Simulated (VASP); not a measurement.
Here is a VASP 6.6.1 calculation.

Contents of POSCAR:

```
Ba
1.0
    3.8914237983      0.0000000000      0.0000000000
    0.0000000000      3.8914237983      0.0000000000
    0.0000000000      0.0000000000      3.8914237983
Ba
1
Direct
    0.0000000000      0.0000000000      0.0000000000
```

The input INCAR.step1:

```
SYSTEM = Ba
PREC     = Accurate       ! precision mode
ENCUT    = 550            ! plane-wave cutoff, eV
ISMEAR   = -1             ! smearing method
SIGMA    = 0.1            ! smearing width, eV
LREAL    = .FALSE.        ! projectors in reciprocal space
LASPH    = .TRUE.         ! aspherical terms in the spheres
NELM     = 120            ! most SCF steps
NBANDS   = 11             ! bands
GGA      = PE             ! functional
ALGO     = Normal         ! electronic algorithm
EDIFF    = 1E-5           ! SCF threshold, eV
LWAVE    = .TRUE.         ! write WAVECAR
LCHARG   = .FALSE.        ! write CHGCAR
GGA_COMPAT= .FALSE.
```

INCAR.step2

```
SYSTEM = Ba
PREC     = Accurate       ! precision mode
ENCUT    = 550            ! plane-wave cutoff, eV
EDIFF    = 1E-6           ! SCF threshold, eV
ISMEAR   = -1             ! smearing method
SIGMA    = 0.1            ! smearing width, eV
LREAL    = .FALSE.        ! projectors in reciprocal space
LASPH    = .TRUE.         ! aspherical terms in the spheres
NELM     = 120            ! most SCF steps
ALGO     = Normal         ! electronic algorithm
ISIF     = 2              ! what is computed and relaxed
LWAVE    = .FALSE.        ! write WAVECAR
LCHARG   = .FALSE.        ! write CHGCAR
METAGGA  = R2SCAN         ! meta-GGA
LMIXTAU  = .TRUE.       
NBANDS   = 11             ! bands
ISTART   = 1            
GGA_COMPAT= .FALSE.
```

File KPOINTS:

```
Automatic mesh
0
G
  7 7 7
  0 0 0
```

Potentials or basis: VASP PAW PBE potentials, release 64 (Ba_sv).

The run is started by

```sh
$ cat potpaw_PBE.64/Ba_sv/POTCAR > POTCAR
$ cp INCAR.step1 INCAR
$ mpirun -np 1 vasp_std > vasp.out
$ cp INCAR.step2 INCAR
$ mpirun -np 1 vasp_std > vasp.out
```

Task: Predict the pressure.

Result: 0.3 GPa.

Caveat: the PAW data sets were made with another functional, which shifts forces and pressure a little.

Time and hardware: the r2SCAN single point behind this took 42 s on one MPI rank of Intel Xeon 8481C. The host was shared with other jobs.
